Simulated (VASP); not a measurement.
A run of VASP 6.6.1 is set up as follows.

Contents of INCAR:

```
SYSTEM = Eu2CoSi3
  ALGO = Normal
  EDIFF = 1E-6
  ENCUT = 520
  GGA = PE
  ISIF = 2
  ISMEAR = -1
  ISPIN = 2
  LASPH = .TRUE.
  LCHARG = .TRUE.
  LELF = .TRUE.
  LMAXMIX = 6
  LORBIT = 11
  LREAL = .FALSE.
  LVHAR = .TRUE.
  LWAVE = .FALSE.
  MAGMOM = 7 7 2 0 0 0
  NBANDS = 40
  NELM = 150
  PREC = Accurate
  SIGMA = 0.05
```

Contents of KPOINTS:

```
k-points
0
G
  8 8 3
  0 0 0
```

Contents of POSCAR:

```
Eu2CoSi3
1.0
    3.9252732847      0.0000000000      0.0000000000
   -1.9626366423      3.3993863813      0.0000000000
    0.0000000000      0.0000000000      8.5950854147
Eu Co Si
2 1 3
Direct
    0.6666666667      0.3333333333      0.2602240000
    0.6666666667      0.3333333333      0.7397760000
    0.0000000000      0.0000000000      0.5000000000
    0.3333333333      0.6666666667      0.0000000000
    0.3333333333      0.6666666667      0.5000000000
    0.0000000000      0.0000000000      0.0000000000
```

Potentials or basis: VASP PAW PBE potentials, release 64 (Eu, Co, Si).

Run with:

```console
$ cat potpaw_PBE.64/Eu/POTCAR potpaw_PBE.64/Co/POTCAR potpaw_PBE.64/Si/POTCAR > POTCAR
$ mpirun -np 1 vasp_std > vasp.out
```

(1) Predict the site moments.

(2) Predict the largest force.

(3) Estimate the pressure.

Results:

(1) Eu +6.42; Co -0.12; Si -0.01, -0.02 (each value once) μB.

(2) 0.144 eV/Å.

(3) 4.5 GPa.

Caveat: the cell stands under pressure.

Timing: the PBE single point behind this (6 atoms in its input) took 4.5 min on one MPI rank of Intel Xeon 6975P-C (Granite Rapids). The host was shared with other jobs.
